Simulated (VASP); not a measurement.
Set up this calculation in VASP 6.6.1, as the native input.

```yaml
Task: electric field gradients
Functional: PBE
Potentials_or_basis: VASP PAW PBE potentials, release 64 (Au)
Cutoff: 520 eV
k_mesh: 14 × 14 × 14
Occupations: fermi-dirac, width 0.03 eV
Spin: no spin polarisation
Dipole_correction: no
Further_INCAR_settings: ALGO = Normal; EDIFF = 1e-08; NBANDS = 12
```

The structure of Au lies in POSCAR:

```
Au
1.0
    0.0000000000      2.0643181660      2.0643181660
    2.0643181660      0.0000000000      2.0643181660
    2.0643181660      2.0643181660      0.0000000000
Au
1
Direct
    0.0000000000      0.0000000000      0.0000000000
```

This cell differs from its parent crystal: volume scaled by 0.98.

The input as run:

INCAR

```
SYSTEM = Au
  ALGO = Normal
  EDIFF = 1E-8
  ENCUT = 520
  GGA = PE
  ISIF = 2
  ISMEAR = -1
  LASPH = .TRUE.
  LCHARG = .FALSE.
  LEFG = .TRUE.
  LREAL = .FALSE.
  LWAVE = .FALSE.
  NBANDS = 12
  NELM = 80
  PREC = Accurate
  SIGMA = 0.03
```

KPOINTS

```
k-points
0
G
  14 14 14
  0 0 0
```

Potentials or basis: VASP PAW PBE potentials, release 64 (Au).

Launch:

```bash
$ cat potpaw_PBE.64/Au/POTCAR > POTCAR
$ mpirun -np 1 vasp_std > vasp.out
```

Results of the run:

```json
{
  "Pressure": "2.8 GPa"
}
```

Caveat: without QUAD_EFG the Cq values of the log hold for a quadrupole moment of 1 mb, not for the nuclei.

It took 18 s on 1 thread of Intel Xeon 6975P-C (shared host), peak memory 0.15 GiB.
